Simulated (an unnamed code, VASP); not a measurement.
## TaS2: VASP beside the unnamed code

```
S Ta
1.0
     3.30636    0.00000    0.00000
    -1.65318    2.86339    0.00000
     0.00000    0.00000   25.92000
S Ta
2 1
Direct
  0.66667 0.33333 0.28560
  0.66667 0.33333 0.40666
  0.33333 0.66667 0.34615
```

Alike in both runs: task single point; functional PBE; dispersion D4; k mesh 12 × 12 × 1; occupations gaussian, width 0.04 eV; no spin polarisation.

```csv
,VASP,unnamed code
version,VASP 6.6.1,unnamed code
potentials or method,"VASP PAW PBE potentials, release 64 (S, Ta_pv), cutoff 400 eV","scalar-relativistic, plane waves, PAW"
valence electrons in the cell,23,25
```

|  | VASP | unnamed code | unnamed code less VASP |
| --- | --- | --- | --- |
| gap on the k mesh at the Fermi level (eV) | none | none | - |
| rms of the force components (eV/Å) | 0.005 | 0.004 | -0.0002 |

A gap of «none» marks a metal or a gap that the smearing closes. VASP's potentials hold 23 valence electrons a cell and the unnamed code's 25, so a difference there can come from the potentials and not from the codes.

Spin-orbit coupling is off throughout.

How long it took:

|  | VASP | unnamed code |
| --- | --- | --- |
| wall time | not given | 3 s |
| run on | 1 core | 2 threads |
| processor | Intel Xeon Platinum 8259CL (Skylake/Cascade Lake) | Intel Xeon 6975P-C (Granite Rapids) |
| launch command | `mpirun -np 1 vasp_std > vasp.out` | `dft run input.yaml --threads 2 --pin off --max-ram 5120MiB --backend cpu --events-out ev --progress --plain --runs-dir out` |

Each run was timed once on a shared host, so it is rough. A run may also have computed things that aren't shown. The unnamed code was a development build. These times show the scale of the cost.
